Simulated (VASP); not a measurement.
# PC3 (Pm-3m) in VASP: further runs

The runs below take PC3 through single point, with PBE.

Program: VASP 6.6.1. These are calculated values, not measurements. Logs are shortened: lines on timing, memory, paths and dates and some standing lists are left out, and cuts for length are marked.

## 1. The cell of the first run

Symmetry: Pm-3m, No. 221, cubic system. Conventional cell: a = 3.265 Å, b = 3.265 Å, c = 3.265 Å, α = 90.00°, β = 90.00°, γ = 90.00°. P (site symmetry m-3m) has 12 C at 2.31 Å within 3.1 Å. C (site symmetry 4/mmm) has 4 P at 2.31 Å and 8 C at 2.31 Å within 3.1 Å.

The cell was generated, and may not be a known phase.

## 2. Single point, PBE, collinear spin

INCAR

```
PREC = Accurate
ENCUT = 600
EDIFF = 1E-6
ISMEAR = 0
SIGMA = 0.1
LREAL = False
LASPH = True
NELM = 200
ALGO = Normal
ISIF = 2
LWAVE = False
LCHARG = True
ISPIN = 2
MAGMOM = 0 1 1 1
LORBIT = 11
GGA = PE
LELF = True
LVHAR = True
NBANDS = 20
GGA_COMPAT = False
```

KPOINTS

```
regular mesh
0
Gamma
  6 6 6
```

POSCAR

```
PC3
1.0
    3.2646475831      0.0000000000      0.0000000000
    0.0000000000      3.2646475831      0.0000000000
    0.0000000000      0.0000000000      3.2646475831
P C
1 3
Direct
    0.0000000000      0.0000000000      0.0000000000
    0.0000000000      0.5000000000      0.5000000000
    0.5000000000      0.0000000000      0.5000000000
    0.5000000000      0.5000000000      0.0000000000
```

Potentials or basis: VASP PAW PBE potentials, release 64 (P, C).

Started as:

```console
cat potpaw_PBE.64/P/POTCAR potpaw_PBE.64/C/POTCAR > POTCAR
mpirun -np 1 vasp_std > vasp.out
```

OUTCAR:

```text
PREC = Accurate
   ENCUT = 600
   EDIFF = 1E-6
   ISMEAR = 0
   LREAL = False
   LASPH = True
   NELM = 200
   ISIF = 2
   ISPIN = 2
   LORBIT = 11
   GGA = PE

 ion  position               nearest neighbor table
   1  0.000  0.000  0.000-   2 2.31   3 2.31   4 2.31   2 2.31   3 2.31   2 2.31   4 2.31   2 2.31
                             3 2.31   4 2.31   3 2.31   4 2.31
   2  0.000  0.500  0.500-   1 2.31   1 2.31   1 2.31   1 2.31
   3  0.500  0.000  0.500-   1 2.31   1 2.31   1 2.31   1 2.31
   4  0.500  0.500  0.000-   1 2.31   1 2.31   1 2.31   1 2.31

  LATTYP: Found a simple cubic cell.
 ALAT       =     3.2646475831

  Lattice vectors:

 A1 = (   3.2646475831,   0.0000000000,   0.0000000000)
 A2 = (   0.0000000000,   3.2646475831,   0.0000000000)
 A3 = (   0.0000000000,   0.0000000000,   3.2646475831)

Analysis of symmetry for initial positions (statically):
=====================================================================
 Subroutine PRICEL returns:
 Original cell was already a primitive cell.

 Routine SETGRP: Setting up the symmetry group for a
 simple cubic supercell.

 Subroutine GETGRP returns: Found 48 space group operations
 (whereof 48 operations were pure point group operations)
 out of a pool of 48 trial point group operations.

The static configuration has the point symmetry O_h .

Analysis of symmetry for dynamics (positions and initial velocities):
=====================================================================
 Subroutine PRICEL returns:
 Original cell was already a primitive cell.

 Routine SETGRP: Setting up the symmetry group for a
 simple cubic supercell.

 Subroutine GETGRP returns: Found 48 space group operations
 (whereof 48 operations were pure point group operations)
 out of a pool of 48 trial point group operations.

The dynamic configuration has the point symmetry O_h .

Analysis of structural, dynamic, and magnetic symmetry:
=====================================================================
 Subroutine PRICEL returns:
 Original cell was already a primitive cell.

 Routine SETGRP: Setting up the symmetry group for a
 simple cubic supercell.

 Subroutine GETGRP returns: Found 48 space group operations
 (whereof 48 operations were pure point group operations)
 out of a pool of 48 trial point group operations.

The overall configuration has the point symmetry O_h .

 Subroutine INISYM returns: Found 48 space group operations
 (whereof 48 operations are pure point group operations),
 and found     1 'primitive' translations

----------------------------------------------------------------------------------------

                                     Primitive cell

  volume of cell :      34.7944

  direct lattice vectors                    reciprocal lattice vectors
     3.264647583  0.000000000  0.000000000     0.306311776  0.000000000  0.000000000
     0.000000000  3.264647583  0.000000000     0.000000000  0.306311776  0.000000000
     0.000000000  0.000000000  3.264647583     0.000000000  0.000000000  0.306311776

  length of vectors
     3.264647583  3.264647583  3.264647583     0.306311776  0.306311776  0.306311776

  position of ions in fractional coordinates (direct lattice)
     0.000000000  0.000000000  0.000000000
     0.000000000  0.500000000  0.500000000
     0.500000000  0.000000000  0.500000000
     0.500000000  0.500000000  0.000000000

  ion indices of the primitive-cell ions
   primitive index   ion index
                 1           1
                 2           2
                 3           3
                 4           4

----------------------------------------------------------------------------------------

 KPOINTS: regular mesh

Automatic generation of k-mesh.
 Grid dimensions read from file:
 generate k-points for:    6    6    6

 Generating k-lattice:

  Cartesian coordinates                     Fractional coordinates (reciprocal lattice)
     0.051051963  0.000000000  0.000000000     0.166666667  0.000000000  0.000000000
     0.000000000  0.051051963  0.000000000     0.000000000  0.166666667  0.000000000
     0.000000000  0.000000000  0.051051963     0.000000000  0.000000000  0.166666667

  Length of vectors
     0.051051963  0.051051963  0.051051963

  Shift w.r.t. Gamma in fractional coordinates (k-lattice)
     0.000000000  0.000000000  0.000000000

 Subroutine IBZKPT returns following result:
 ===========================================

 Found     20 irreducible k-points:

 Following reciprocal coordinates:
            Coordinates               Weight
  0.000000  0.000000  0.000000      1.000000
  0.166667  0.000000  0.000000      6.000000
  0.333333  0.000000  0.000000      6.000000
  0.500000  0.000000  0.000000      3.000000
  0.166667  0.166667  0.000000     12.000000
  0.333333  0.166667  0.000000     24.000000
[... 12 lines left out ...]
  0.500000  0.500000  0.333333      6.000000
  0.500000  0.500000  0.500000      1.000000
   k-points           NKPTS =     20   k-points in BZ     NKDIM =     20   number of bands    NBANDS=     20
   number of dos      NEDOS =    301   number of ions     NIONS =      4
   total plane-waves  NPLWV =  21952
   dimension x,y,z NGX =    28 NGY =   28 NGZ =   28
   dimension x,y,z NGXF=    56 NGYF=   56 NGZF=   56
   ions per type =               1   3
   NGX,Y,Z   is equivalent  to a cutoff of  14.26, 14.26, 14.26 a.u.
   NGXF,Y,Z  is equivalent  to a cutoff of  28.52, 28.52, 28.52 a.u.
 SYSTEM =  unknown system
   PREC   = accura    normal or accurate (medium, high low for compatibility)
   ISTART =      0    job   : 0-new  1-cont  2-samecut
   ICHARG =      2    charge: 1-file 2-atom 10-const
   ISPIN  =      2    spin polarized calculation?
   LNONCOLLINEAR =      F non collinear calculations
   LSORBIT =      F    spin-orbit coupling
   LASPH  =      T    aspherical Exc in radial PAW
   ENCUT  =  600.0 eV  44.10 Ry    6.64 a.u.   6.52  6.52  6.52*2*pi/ulx,y,z
   NELM   =    200;   NELMIN=  2; NELMDL= -5     # of ELM steps
   EDIFF  = 0.1E-05   stopping-criterion for ELM
   LREAL  =      F    real-space projection
   EDIFFG = 0.1E-04   stopping-criterion for IOM
   NSW    =      0    number of steps for IOM
   IBRION =     -1    ionic relax: 0-MD 1-quasi-New 2-CG
   NFREE  =      0    steps in history (QN), initial steepest desc. (CG)
   ISIF   =      2    stress and relaxation
   ISYM   =      2    0-nonsym 1-usesym 2-fastsym
   POTIM  = 0.5000    time-step for ionic-motion
   TEBEG  =    0.0;   TEEND  =   0.0 temperature during run
   PSTRESS=    0.0 pullay stress
   NELECT =      17.0000    total number of electrons
   NUPDOWN=      -1.0000    fix difference up-down
   EMIN   =  10.00;   EMAX   =-10.00  energy-range for DOS
   EFERMI =   0.00;   METHOD = LEGACY
   ISMEAR =     0;   SIGMA  =   0.10  broadening in eV -4-tet -1-fermi 0-gaus
   EFERMI_NEDOS =   21; number of points for ismear=-14 and -15
   IALGO  =     38    algorithm
   IMIX   =      4    mixing-type and parameters
     AMIX     =   0.40;   BMIX     =  1.00
     AMIX_MAG =   1.60;   BMIX_MAG =  1.00
  volume/ion in A,a.u.               =       8.70        58.70
  Fermi-wavevector in a.u.,A,eV,Ry     =   1.289401  2.436615 22.620450  1.662556
  Thomas-Fermi vector in A             =   2.421297
   LORBIT       =     11    0 simple, 1 ext, 2 COOP (PROOUT), +10 PAW based schemes
   GGA     = PE    functional components
   LHFCALC =     F    Hartree Fock is set to
   AEXX    =    0.0000 exact exchange contribution
   IVDW    =     0    specifies the selected vdW correction
   LEPSILON=     F    determine dielectric tensor
   LRPA    =     F    only Hartree local field effects (RPA)
 spin polarized calculation
 Gauss-broadening in eV      SIGMA  =   0.10
  energy-cutoff  :      600.00
  volume of cell :       34.79
 maximum number of plane-waves:      1189
 NGX is ok and might be reduce to    28

 number of electron      16.9999999 magnetization       0.0010039

 number of electron      16.9999999 magnetization      -0.0000758

 Free energy of the ion-electron system (eV)
  ---------------------------------------------------
  ext. energy  EPLUGINS =         0.00000000
  ---------------------------------------------------
  free energy    TOTEN  =       -19.07743950 eV

  energy without entropy =      -19.07001910  energy(sigma->0) =      -19.07372930

 E-fermi :   9.1065     XC(G=0): -12.4182

 val. band max:        9.0367996438   @ k =   0.1667   0.1667   0.1667
 cond. band min:       9.1855775074   @ k =   0.3333   0.3333   0.0000
 fundamental gap:      0.1487778637
 Fermi energy:         9.1064861721

 spin component 1

 k-point     1 :       0.0000    0.0000    0.0000
  band No.  band energies     occupation
      1      -9.3249      1.00000
      2       2.0957      1.00000
      3       2.0957      1.00000
      4       2.1877      1.00000
      5       2.1877      1.00000
      6       2.1877      1.00000
[... 12 lines left out ...]
     19      19.6824      0.00000
     20      19.6824      0.00000

 k-point     2 :       0.1667    0.0000    0.0000
  band No.  band energies     occupation
      1      -8.9842      1.00000
      2      -1.0315      1.00000
      3       2.3068      1.00000
      4       2.5225      1.00000
      5       2.5225      1.00000
      6       3.3900      1.00000
[... 12 lines left out ...]
     19      19.9671      0.00000
     20      21.7480      0.00000
[... 372 lines left out ...]
      2      -2.1252      1.00000
      3      -2.0998      1.00000
      4      -1.7345      1.00000
      5       1.7788      1.00000
      6       1.7788      1.00000
[... 12 lines left out ...]
     19      25.8083      0.00000
     20      25.9136      0.00000

 k-point    20 :       0.5000    0.5000    0.5000
  band No.  band energies     occupation
      1      -0.9952      1.00000
      2      -0.9952      1.00000
      3      -0.9952      1.00000
      4      -0.6406      1.00000
      5       0.0626      1.00000
      6       0.0626      1.00000
[... 12 lines left out ...]
     19      25.2680      0.00000
     20      25.2731      0.00000
 Fermi energy:         9.1064861721

 spin component 2

 k-point     1 :       0.0000    0.0000    0.0000
  band No.  band energies     occupation
      1      -9.3249      1.00000
      2       2.0956      1.00000
      3       2.0956      1.00000
      4       2.1876      1.00000
      5       2.1876      1.00000
      6       2.1876      1.00000
[... 12 lines left out ...]
     19      19.6824      0.00000
     20      19.6824      0.00000

 k-point     2 :       0.1667    0.0000    0.0000
  band No.  band energies     occupation
      1      -8.9842      1.00000
      2      -1.0316      1.00000
      3       2.3067      1.00000
      4       2.5225      1.00000
      5       2.5225      1.00000
      6       3.3899      1.00000
[... 12 lines left out ...]
     19      19.9671      0.00000
     20      21.7480      0.00000
[... 373 lines left out ...]
      3      -2.0998      1.00000
      4      -1.7346      1.00000
      5       1.7788      1.00000
      6       1.7788      1.00000
[... 12 lines left out ...]
     19      25.7973      0.00000
     20      25.9136      0.00000

 k-point    20 :       0.5000    0.5000    0.5000
  band No.  band energies     occupation
      1      -0.9952      1.00000
      2      -0.9952      1.00000
      3      -0.9952      1.00000
      4      -0.6406      1.00000
      5       0.0626      1.00000
      6       0.0626      1.00000
[... 12 lines left out ...]
     19      25.2728      0.00000
     20      25.2731      0.00000

------------------------ aborting loop because EDIFF is reached ----------------------------------------

  FORCE on cell =-STRESS in cart. coord.  units (eV):
  Direction    XX          YY          ZZ          XY          YZ          ZX
  --------------------------------------------------------------------------------------
  -------------------------------------------------------------------------------------
  Total       -0.1019301     -0.1019301     -0.1019301     -0.0000000     -0.0000000     -0.0000000
  in kB       -4.6935778     -4.6935778     -4.6935778     -0.0000000     -0.0000000     -0.0000000
  external PRESSURE =      -4.6935778 kB  Pullay stress =       0.0000000 kB

 VOLUME and BASIS-vectors are now :
 -----------------------------------------------------------------------------
  energy-cutoff  :      600.00
  volume of cell :       34.79
      direct lattice vectors                 reciprocal lattice vectors
     3.264647583  0.000000000  0.000000000     0.306311776  0.000000000  0.000000000
     0.000000000  3.264647583  0.000000000     0.000000000  0.306311776  0.000000000
     0.000000000  0.000000000  3.264647583     0.000000000  0.000000000  0.306311776

 POSITION                                       TOTAL-FORCE (eV/Angst)
 -----------------------------------------------------------------------------------
      0.00000      0.00000      0.00000         0.000000      0.000000      0.000000
      0.00000      1.63232      1.63232         0.000000      0.000000      0.000000
      1.63232      0.00000      1.63232         0.000000      0.000000      0.000000
      1.63232      1.63232      0.00000         0.000000      0.000000      0.000000
 -----------------------------------------------------------------------------------
    total drift:                                0.000000      0.000000      0.000000

  FREE ENERGIE OF THE ION-ELECTRON SYSTEM (eV)
  ---------------------------------------------------
  free  energy   TOTEN  =       -19.0774394983 eV

  energy  without entropy=      -19.0700190966  energy(sigma->0) =      -19.07372930

 total charge

# of ion       s       p       d       tot
------------------------------------------
    1        1.174   1.039   0.000   2.213
    2        1.038   1.067   0.000   2.105
    3        1.038   1.067   0.000   2.105
    4        1.038   1.067   0.000   2.105
--------------------------------------------------
tot          4.287   4.241   0.000   8.528

 magnetization (x)

# of ion       s       p       d       tot
------------------------------------------
    1       -0.000  -0.000   0.000  -0.000
    2        0.000  -0.000   0.000  -0.000
    3        0.000  -0.000   0.000  -0.000
    4        0.000  -0.000   0.000  -0.000
--------------------------------------------------
tot         -0.000  -0.000   0.000  -0.000
```

Wall time 27 s (1 thread of Intel Xeon (Emerald Rapids), shared host); peak memory 0.18 GiB.

What came out:

```
Free energy                                           : -19.0774 eV
Pressure                                              : -0.5 GPa
Net moment                                            : 0.00 μB per cell
Valence electrons inside the program's atomic spheres : P 2.21; C 2.10
```

Levels at points of the mesh, in eV from the Fermi level:
Spin up:
```tsv
k point	band 4	band 5	band 6	band 7	band 8	band 9	band 10	band 11	band 12	band 13
(0.00, 0.00, 0.00)	-6.92	-6.92	-6.92	-5.13	1.04	1.04	1.04	2.44	2.44	2.44
(0.50, 0.00, 0.00)	-4.77	-3.99	-3.99	-3.97	-3.97	-2.15	-0.56	3.28	3.28	3.63
(0.50, 0.50, 0.00)	-11.95	-1.75	-1.75	-1.54	-1.54	-1.31	-0.67	-0.43	-0.16	4.14
(0.50, 0.50, 0.50)	-9.75	-9.04	-9.04	-9.04	-7.68	4.53	4.53	4.53	4.98	4.98
```
Spin down:
| k point | band 5 | band 6 | band 7 | band 8 | band 9 | band 10 | band 11 | band 12 |
| --- | --- | --- | --- | --- | --- | --- | --- | --- |
| (0.00, 0.00, 0.00) | -6.92 | -6.92 | -5.13 | 1.04 | 1.04 | 1.04 | 2.44 | 2.44 |
| (0.50, 0.00, 0.00) | -3.99 | -3.99 | -3.97 | -3.97 | -2.15 | -0.56 | 3.28 | 3.28 |
| (0.50, 0.50, 0.00) | -1.75 | -1.75 | -1.54 | -1.54 | -1.31 | -0.67 | -0.43 | -0.16 |
| (0.50, 0.50, 0.50) | -9.04 | -9.04 | -9.04 | -7.68 | 4.53 | 4.53 | 4.53 | 4.98 |

## 3. Single point, PBE

This run uses another cell than the first one, of 8.65 Å³/atom.

INCAR

```
  PREC = Accurate
  ENCUT = 600
  EDIFF = 1E-6
  ISMEAR = 0
  SIGMA = 0.1
  LREAL = F
  LASPH = T
  NELM = 120
  ALGO = Normal
  ISIF = 2
  LWAVE = F
  LCHARG = F
  GGA = PE
  NBANDS = 16
  GGA_COMPAT = F
```

KPOINTS

```
regular mesh
0
Gamma
  14 14 14
```

POSCAR

```
PC3
1.0
    3.2581448736      0.0000000000      0.0000000000
    0.0000000000      3.2581448736      0.0000000000
    0.0000000000      0.0000000000      3.2581448736
P C
1 3
Direct
    0.0000000000      0.0000000000      0.0000000000
    0.0000000000      0.5000000000      0.5000000000
    0.5000000000      0.0000000000      0.5000000000
    0.5000000000      0.5000000000      0.0000000000
```

Potentials or basis: VASP PAW PBE potentials, release 64 (P, C).

Started as:

```console
cat potpaw_PBE.64/P/POTCAR potpaw_PBE.64/C/POTCAR > POTCAR
mpirun -np 1 vasp_std > vasp.out
```

Wall time 40 s (1 thread of Intel Xeon 8481C, shared host); peak memory 0.2 GiB.

It converged, with:

```
Free energy            : -19.1054 eV
Pressure               : -0.2 GPa
Band gap on the k mesh : zero (an odd number of electrons rules out a gap without spin polarisation)
```

Levels at points of the mesh, in eV from the Fermi level:
| k point | band 4 | band 5 | band 6 | band 7 | band 8 | band 9 | band 10 | band 11 | band 12 | band 13 |
| --- | --- | --- | --- | --- | --- | --- | --- | --- | --- | --- |
| (0.00, 0.00, 0.00) | -6.75 | -6.75 | -6.75 | -4.93 | 1.28 | 1.28 | 1.28 | 2.66 | 2.66 | 2.66 |
| (0.50, 0.00, 0.00) | -4.53 | -3.81 | -3.81 | -3.78 | -3.78 | -1.95 | -0.37 | 3.53 | 3.53 | 3.90 |
| (0.50, 0.50, 0.00) | -11.78 | -1.54 | -1.54 | -1.30 | -1.30 | -1.08 | -0.47 | -0.20 | 0.02 | 4.40 |
| (0.50, 0.50, 0.50) | -9.58 | -8.88 | -8.88 | -8.88 | -7.52 | 4.80 | 4.80 | 4.80 | 5.24 | 5.24 |

Caveat: an odd number of electrons without spin polarisation forces a metal; a magnetic or distorted state may lie lower.

(Continued in part 2 of 2.)

The gap in the log of VASP goes by the Fermi energy; the results here count the filled bands.